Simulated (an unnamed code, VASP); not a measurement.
**Two plane-wave programs on NbCd3**

```
Cd Nb
1.0
     4.24291    0.00000    0.00000
     0.00000    4.24291    0.00000
     0.00000    0.00000    4.24291
Cd Nb
3 1
Direct
  0.50000 0.50000 0.00000
  0.50000 0.00000 0.50000
  0.00000 0.50000 0.50000
  0.00000 0.00000 0.00000
```

Alike in both runs: task single point; functional PBEsol; k mesh 6 × 6 × 6; occupations fermi-dirac, width 0.05 eV; no spin polarisation.

|  | VASP | unnamed code |
| --- | --- | --- |
| version | VASP 6.6.1 | unnamed code |
| potentials or method | VASP PAW PBE potentials, release 64 (Cd, Nb_sv) | unnamed-code PAW |
| plane-wave cutoff (eV) | 520 | 420 |
| valence electrons in the cell | 49 | 73 |

|  | VASP | unnamed code | unnamed code less VASP |
| --- | --- | --- | --- |
| gap on the k mesh at the Fermi level (eV) | none | none | - |
| pressure (GPa) | -0.4 | -0.8 | -0.48 |

VASP's potentials were made for PBE, not for PBEsol. A gap of «none» marks a metal or a gap that the smearing closes. With one functional, cell and mesh, what is left measures potentials, basis and numerics. VASP's potentials hold 49 valence electrons a cell and the unnamed code's 73, so a difference there can come from the potentials and not from the codes.

Time and hardware:

|  | VASP | unnamed code |
| --- | --- | --- |
| wall time | not given | 1.6 s |
| run on | 1 core | 2 threads |
| processor | Intel Xeon Platinum 8488C (Sapphire Rapids) | Intel Xeon Platinum 8375C (Ice Lake) |
| launch command | `mpirun -np 1 vasp_std > vasp.out` | `dft run input.yaml --threads 2 --pin off --max-ram 5632MiB --backend cpu --events-out ev --progress --plain --runs-dir out` |

Each time is that of a single run on a host shared with other jobs, which can slow it. A time includes anything else that the run computed. The unnamed code was a development build. These times show the scale of the cost.
